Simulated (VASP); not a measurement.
Al, 2 atoms in the cell. It takes space group P6_3/mmc (No. 194, hexagonal). The conventional cell has a = 2.596 Å, b = 2.596 Å, c = 4.248 Å, α = 90.00°, β = 90.00°, γ = 120.00°. Al (site symmetry -6m2) has 12 Al at 2.60 Å within 3.4 Å. This isn't the form of Al at room conditions, which is fcc.

```yaml
Program: VASP 6.6.1
Task: vibrations by perturbation theory
Functional: LDA
Potentials_or_basis: VASP PAW LDA potentials, release 64 (Al)
Cutoff: 520 eV
k_mesh: 18 × 18 × 10
Occupations: fermi-dirac, width 0.15 eV
Spin: no spin polarisation
Dipole_correction: no
Further_INCAR_settings: ALGO = Normal; EDIFF = 1e-08; IBRION = 8; NSW = 1
```

Potentials or basis: VASP PAW LDA potentials, release 64 (Al).

Run with:

```console
$ cat potpaw_LDA.64/Al/POTCAR > POTCAR
$ mpirun -np 1 vasp_std > vasp.out
```

Hardware: 1 thread of Intel(R) Xeon(R) 6975P-C (Granite Rapids) (shared host).

**Question.** Estimate the wall time of this run.

**Answer.** Run time: 76 s on 1 thread of Intel(R) Xeon(R) 6975P-C (Granite Rapids), on a shared host, peak memory 0.41 GiB. Counts: scf iterations 30, k points 222.
